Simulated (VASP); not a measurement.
# YPtC2N2 (C2/m) in VASP: single point with PBE

Aim: the single point of YPtC2N2 with PBE.

Everything below comes from runs of VASP 6.6.1. Logs are shortened: lines on timing, memory, paths and dates and some standing lists are left out, and cuts for length are marked.

## (1) The cell of the first run

Symmetry: C2/m, No. 12, monoclinic system. Conventional cell: a = 6.894 Å, b = 9.312 Å, c = 6.840 Å, α = 90.00°, β = 115.92°, γ = 90.00°. Y (site symmetry 2/m) has 4 N at 2.40 Å and 2 Pt at 2.95 Å and 4 C at 3.22 Å within 3.3 Å. Within 3.2 Å of Y (site symmetry 2/m) lie 4 N at 2.40 Å and 2 Pt at 2.92 Å. Within 2.5 Å of Pt (site symmetry m) lie 2 C at 1.91 Å. C (site symmetry 1) has 1 N at 1.20 Å within 1.6 Å. Within 1.6 Å of N (site symmetry 1) lie 1 C at 1.20 Å.

## (2) Single point, PBE

File INCAR:

```
SYSTEM = YPtC2N2
ALGO     = Normal         ! electronic algorithm
EDIFF    = 1E-6           ! SCF threshold, eV
ENCUT    = 700            ! plane-wave cutoff, eV
GGA      = PE             ! functional
GGA_COMPAT= .FALSE.      
ISIF     = 2              ! what is computed and relaxed
ISMEAR   = 0              ! smearing method
LASPH    = .TRUE.         ! aspherical terms in the spheres
LCHARG   = .TRUE.         ! write CHGCAR
LELF     = .TRUE.         ! ELF
LREAL    = .FALSE.        ! projectors in reciprocal space
LVHAR    = .TRUE.       
LWAVE    = .FALSE.        ! write WAVECAR
NBANDS   = 59             ! bands
NELM     = 120            ! most SCF steps
PREC     = Accurate       ! precision mode
SIGMA    = 0.1            ! smearing width, eV
```

File KPOINTS:

```
k-points
0
G
  4 4 4
  0 0 0
```

File POSCAR:

```
YPtC2N2
1.0
    3.4468491496     -4.6557734207      0.0000000000
    3.4468491496      4.6557734207      0.0000000000
   -2.9896448856      0.0000000000      6.1520379088
Y Pt C N
2 2 4 4
Direct
    0.0000000000      0.0000000000      0.5000000000
    0.5000000000      0.5000000000      0.0000000000
    0.3033321367      0.3033321367      0.3006363253
    0.6966678633      0.6966678633      0.6993636747
    0.9266534033      0.5183797456      0.7333896075
    0.4816202544      0.0733465967      0.2666103925
    0.5183797456      0.9266534033      0.7333896075
    0.0733465967      0.4816202544      0.2666103925
    0.0736801969      0.4089989839      0.7579358846
    0.5910010161      0.9263198031      0.2420641154
    0.4089989839      0.0736801969      0.7579358846
    0.9263198031      0.5910010161      0.2420641154
```

Potentials or basis: VASP PAW PBE potentials, release 64 (Y_sv, Pt_sv_GW, C, N).

Started as:

```sh
cat potpaw_PBE.64/Y_sv/POTCAR potpaw_PBE.64/Pt_sv_GW/POTCAR potpaw_PBE.64/C/POTCAR potpaw_PBE.64/N/POTCAR > POTCAR
mpirun -np 1 vasp_std > vasp.out
```

OUTCAR:

```text
SYSTEM = YPtC2N2
   EDIFF = 1E-6
   ENCUT = 700
   GGA = PE
   ISIF = 2
   ISMEAR = 0
   LASPH = .TRUE.
   LREAL = .FALSE.
   NELM = 120
   PREC = Accurate

 ion  position               nearest neighbor table
   1  0.000  0.000  0.500-   9 2.40  10 2.40  11 2.40  12 2.40   3 2.95   4 2.95   2 3.64   2 3.64

   2  0.500  0.500  0.000-   9 2.40  10 2.40  11 2.40  12 2.40   3 2.92   4 2.92   1 3.64   1 3.64

   3  0.303  0.303  0.301-   6 1.91   8 1.91   4 2.89   2 2.92   1 2.95
   4  0.697  0.697  0.699-   5 1.91   7 1.91   3 2.89   2 2.92   1 2.95
   5  0.927  0.518  0.733-   9 1.20   4 1.91
   6  0.482  0.073  0.267-  10 1.20   3 1.91
   7  0.518  0.927  0.733-  11 1.20   4 1.91
   8  0.073  0.482  0.267-  12 1.20   3 1.91
   9  0.074  0.409  0.758-   5 1.20   1 2.40   2 2.40
  10  0.591  0.926  0.242-   6 1.20   1 2.40   2 2.40
  11  0.409  0.074  0.758-   7 1.20   1 2.40   2 2.40
  12  0.926  0.591  0.242-   8 1.20   1 2.40   2 2.40

  LATTYP: Found a base centered monoclinic cell.
 ALAT       =     6.8936982992
 B/A-ratio  =     1.3507331533
 C/A-ratio  =     0.9922099615
 COS(beta)  =    -0.4370828333

  Lattice vectors:

 A1 = (   3.4468491496,  -4.6557734207,   0.0000000000)
 A2 = (   3.4468491496,   4.6557734207,   0.0000000000)
 A3 = (  -2.9896448856,   0.0000000000,   6.1520379088)

Analysis of symmetry for initial positions (statically):
=====================================================================
 Subroutine PRICEL returns:
 Original cell was already a primitive cell.

 Routine SETGRP: Setting up the symmetry group for a
 base centered monoclinic supercell.

 Subroutine GETGRP returns: Found  4 space group operations
 (whereof  4 operations were pure point group operations)
 out of a pool of  4 trial point group operations.

The static configuration has the point symmetry C_2h.

Analysis of symmetry for dynamics (positions and initial velocities):
=====================================================================
 Subroutine PRICEL returns:
 Original cell was already a primitive cell.

 Routine SETGRP: Setting up the symmetry group for a
 base centered monoclinic supercell.

 Subroutine GETGRP returns: Found  4 space group operations
 (whereof  4 operations were pure point group operations)
 out of a pool of  4 trial point group operations.

The dynamic configuration has the point symmetry C_2h.

 Subroutine INISYM returns: Found  4 space group operations
 (whereof  4 operations are pure point group operations),
 and found     1 'primitive' translations

----------------------------------------------------------------------------------------

                                     Primitive cell

  volume of cell :     197.4527

  direct lattice vectors                    reciprocal lattice vectors
     3.446849150 -4.655773421  0.000000000     0.145060018 -0.107393542  0.070493379
     3.446849150  4.655773421  0.000000000     0.145060018  0.107393542  0.070493379
    -2.989644886  0.000000000  6.152037909     0.000000000  0.000000000  0.162547763

  length of vectors
     5.792839995  5.792839995  6.839996124     0.193765576  0.193765576  0.162547763

  position of ions in fractional coordinates (direct lattice)
     0.000000000  0.000000000  0.500000000
     0.500000000  0.500000000  0.000000000
     0.303332137  0.303332137  0.300636325
     0.696667863  0.696667863  0.699363675
     0.926653403  0.518379746  0.733389608
     0.481620254  0.073346597  0.266610392
     0.518379746  0.926653403  0.733389608
     0.073346597  0.481620254  0.266610392
     0.073680197  0.408998984  0.757935885
     0.591001016  0.926319803  0.242064115
     0.408998984  0.073680197  0.757935885
     0.926319803  0.591001016  0.242064115

  ion indices of the primitive-cell ions
   primitive index   ion index
                 1           1
                 2           2
                 3           3
                 4           4
                 5           5
                 6           6
                 7           7
                 8           8
                 9           9
                10          10
                11          11
                12          12

----------------------------------------------------------------------------------------

 KPOINTS: k-points

Automatic generation of k-mesh.
 Grid dimensions read from file:
 generate k-points for:    4    4    4

 Generating k-lattice:

  Cartesian coordinates                     Fractional coordinates (reciprocal lattice)
     0.036265005 -0.026848386  0.017623345     0.250000000  0.000000000  0.000000000
     0.036265005  0.026848386  0.017623345     0.000000000  0.250000000  0.000000000
     0.000000000  0.000000000  0.040636941     0.000000000  0.000000000  0.250000000

  Length of vectors
     0.048441394  0.048441394  0.040636941

  Shift w.r.t. Gamma in fractional coordinates (k-lattice)
     0.000000000  0.000000000  0.000000000

 Subroutine IBZKPT returns following result:
 ===========================================

 Found     24 irreducible k-points:

 Following reciprocal coordinates:
            Coordinates               Weight
  0.000000  0.000000  0.000000      1.000000
  0.250000 -0.000000 -0.000000      4.000000
  0.500000 -0.000000 -0.000000      2.000000
  0.250000  0.250000 -0.000000      2.000000
  0.500000  0.250000  0.000000      4.000000
 -0.250000  0.250000  0.000000      2.000000
[... 16 lines left out ...]
 -0.250000  0.250000  0.500000      2.000000
  0.500000  0.500000  0.500000      1.000000
   k-points           NKPTS =     24   k-points in BZ     NKDIM =     24   number of bands    NBANDS=     59
   number of dos      NEDOS =    301   number of ions     NIONS =     12
   total plane-waves  NPLWV = 150000
   dimension x,y,z NGX =    50 NGY =   50 NGZ =   60
   dimension x,y,z NGXF=   100 NGYF=  100 NGZF=  120
   ions per type =               2   2   4   4
   NGX,Y,Z   is equivalent  to a cutoff of  14.35, 14.35, 14.58 a.u.
   NGXF,Y,Z  is equivalent  to a cutoff of  28.70, 28.70, 29.17 a.u.
 SYSTEM =  YPtC2N2
   PREC   = accura    normal or accurate (medium, high low for compatibility)
   ISTART =      0    job   : 0-new  1-cont  2-samecut
   ICHARG =      2    charge: 1-file 2-atom 10-const
   ISPIN  =      1    spin polarized calculation?
   LNONCOLLINEAR =      F non collinear calculations
   LSORBIT =      F    spin-orbit coupling
   LASPH  =      T    aspherical Exc in radial PAW
   ENCUT  =  700.0 eV  51.45 Ry    7.17 a.u.  12.50 12.50 14.76*2*pi/ulx,y,z
   NELM   =    120;   NELMIN=  2; NELMDL= -5     # of ELM steps
   EDIFF  = 0.1E-05   stopping-criterion for ELM
   LREAL  =      F    real-space projection
   EDIFFG = 0.1E-04   stopping-criterion for IOM
   NSW    =      0    number of steps for IOM
   IBRION =     -1    ionic relax: 0-MD 1-quasi-New 2-CG
   NFREE  =      0    steps in history (QN), initial steepest desc. (CG)
   ISIF   =      2    stress and relaxation
   ISYM   =      2    0-nonsym 1-usesym 2-fastsym
   POTIM  = 0.5000    time-step for ionic-motion
   TEBEG  =    0.0;   TEEND  =   0.0 temperature during run
   PSTRESS=    0.0 pullay stress
   NELECT =      94.0000    total number of electrons
   NUPDOWN=      -1.0000    fix difference up-down
   EMIN   =  10.00;   EMAX   =-10.00  energy-range for DOS
   EFERMI =   0.00;   METHOD = LEGACY
   ISMEAR =     0;   SIGMA  =   0.10  broadening in eV -4-tet -1-fermi 0-gaus
   EFERMI_NEDOS =   21; number of points for ismear=-14 and -15
   IALGO  =     38    algorithm
   IMIX   =      4    mixing-type and parameters
     AMIX     =   0.40;   BMIX     =  1.00
     AMIX_MAG =   1.60;   BMIX_MAG =  1.00
  volume/ion in A,a.u.               =      16.45       111.04
  Fermi-wavevector in a.u.,A,eV,Ry     =   1.278291  2.415620 22.232300  1.634028
  Thomas-Fermi vector in A             =   2.410842
   LORBIT       =      0    0 simple, 1 ext, 2 COOP (PROOUT), +10 PAW based schemes
   GGA     = PE    functional components
   LHFCALC =     F    Hartree Fock is set to
   AEXX    =    0.0000 exact exchange contribution
   IVDW    =     0    specifies the selected vdW correction
   LEPSILON=     F    determine dielectric tensor
   LRPA    =     F    only Hartree local field effects (RPA)
 non-spin polarized calculation
 Gauss-broadening in eV      SIGMA  =   0.10
  energy-cutoff  :      700.00
  volume of cell :      197.45
 maximum number of plane-waves:      8322
 NGX is ok and might be reduce to    50

 number of electron      93.9999997 magnetization

 Free energy of the ion-electron system (eV)
  ---------------------------------------------------
  ext. energy  EPLUGINS =         0.00000000
  ---------------------------------------------------
  free energy    TOTEN  =       -99.78708269 eV

  energy without entropy =      -99.77948476  energy(sigma->0) =      -99.78328372

 E-fermi :   3.9122     XC(G=0):  -9.7008

 val. band max:        3.9047405803   @ k =   0.5000   0.2500   0.5000
 cond. band min:       3.9632289526   @ k =   0.2500  -0.0000  -0.0000
 fundamental gap:      0.0584883724
 Fermi energy:         3.9122017010

 k-point     1 :       0.0000    0.0000    0.0000
  band No.  band energies     occupation
      1     -95.2537      2.00000
      2     -95.2508      2.00000
      3     -49.8815      2.00000
      4     -49.8751      2.00000
      5     -49.2536      2.00000
      6     -49.2473      2.00000
[... 51 lines left out ...]
     58       7.3543      0.00000
     59       7.7208      0.00000

 k-point     2 :       0.2500   -0.0000   -0.0000
  band No.  band energies     occupation
      1     -95.2537      2.00000
      2     -95.2509      2.00000
      3     -49.8815      2.00000
      4     -49.8751      2.00000
      5     -49.2536      2.00000
      6     -49.2472      2.00000
[... 51 lines left out ...]
     58       7.3197      0.00000
     59       7.7663      0.00000

 k-point     3 :       0.5000   -0.0000   -0.0000
  band No.  band energies     occupation
      1     -95.2537      2.00000
      2     -95.2509      2.00000
      3     -49.8815      2.00000
      4     -49.8751      2.00000
      5     -49.2537      2.00000
      6     -49.2472      2.00000
[... 1238 lines left out ...]
      5     -49.2537      2.00000
      6     -49.2472      2.00000
[... 51 lines left out ...]
     58       7.3022      0.00000
     59       7.9506      0.00000

 k-point    24 :       0.5000    0.5000    0.5000
  band No.  band energies     occupation
      1     -95.2537      2.00000
      2     -95.2508      2.00000
      3     -49.8815      2.00000
      4     -49.8751      2.00000
      5     -49.2537      2.00000
      6     -49.2472      2.00000
[... 51 lines left out ...]
     58       6.6094      0.00000
     59       8.0144      0.00000

------------------------ aborting loop because EDIFF is reached ----------------------------------------

  FORCE on cell =-STRESS in cart. coord.  units (eV):
  Direction    XX          YY          ZZ          XY          YZ          ZX
  --------------------------------------------------------------------------------------
  -------------------------------------------------------------------------------------
  Total       -0.3398670      0.7680578     -0.2371913      0.0000000      0.0000000      0.0370878
  in kB       -2.7577598      6.2322000     -1.9246252      0.0000000      0.0000000      0.3009390
  external PRESSURE =       0.5166050 kB  Pullay stress =       0.0000000 kB

 VOLUME and BASIS-vectors are now :
 -----------------------------------------------------------------------------
  energy-cutoff  :      700.00
  volume of cell :      197.45
      direct lattice vectors                 reciprocal lattice vectors
     3.446849150 -4.655773421  0.000000000     0.145060018 -0.107393542  0.070493379
     3.446849150  4.655773421  0.000000000     0.145060018  0.107393542  0.070493379
    -2.989644886  0.000000000  6.152037909     0.000000000  0.000000000  0.162547763

 POSITION                                       TOTAL-FORCE (eV/Angst)
 -----------------------------------------------------------------------------------
     -1.49482      0.00000      3.07602        -0.000000     -0.000000      0.000000
      3.44685      0.00000      0.00000        -0.000000     -0.000000      0.000000
      1.19228      0.00000      1.84953         0.003824     -0.000000     -0.005707
      2.71177      0.00000      4.30251        -0.003824     -0.000000      0.005707
      2.78824     -1.90083      4.51184        -0.009136      0.209796     -0.022509
      1.11582     -1.90083      1.64020         0.009136      0.209796      0.022509
      2.78824      1.90083      4.51184        -0.009136     -0.209796     -0.022509
      1.11582      1.90083      1.64020         0.009136     -0.209796      0.022509
     -0.60224      1.56117      4.66285         0.023575     -0.217531      0.038223
      4.50629      1.56117      1.48919        -0.023575     -0.217531     -0.038223
     -0.60224     -1.56117      4.66285         0.023575      0.217531      0.038223
      4.50629     -1.56117      1.48919        -0.023575      0.217531     -0.038223
 -----------------------------------------------------------------------------------
    total drift:                                0.000000      0.000000      0.000000

  FREE ENERGIE OF THE ION-ELECTRON SYSTEM (eV)
  ---------------------------------------------------
  free  energy   TOTEN  =       -99.7870826910 eV

  energy  without entropy=      -99.7794847577  energy(sigma->0) =      -99.78328372
```

Run time: 16 min. Hardware: 1 thread of Intel Xeon Platinum 8259CL at 2.50GHz (Skylake/Cascade Lake), shared host; peak memory 0.67 GiB.

Results:

```
Free energy            : -99.7871 eV
Pressure               : 0.1 GPa
Largest force          : 0.222 eV/Å
Band gap on the k mesh : zero (bands 47 and 48 overlap by 0.76 eV)
```

Forces in eV/Å, atoms in the order of the input:
```
Y    0.000  0.000  0.000
Y    0.000  0.000  0.000
Pt   0.004  0.000 -0.006
Pt  -0.004  0.000  0.006
C   -0.009  0.210 -0.023
C    0.009  0.210  0.023
C   -0.009 -0.210 -0.023
C    0.009 -0.210  0.023
N    0.024 -0.218  0.038
N   -0.024 -0.218 -0.038
N    0.024  0.218  0.038
N   -0.024  0.218 -0.038
```

Caveat: spin-orbit coupling is left out, which moves the levels of the heavy elements.

The gap in the log of VASP goes by the Fermi energy; the results here count the filled bands.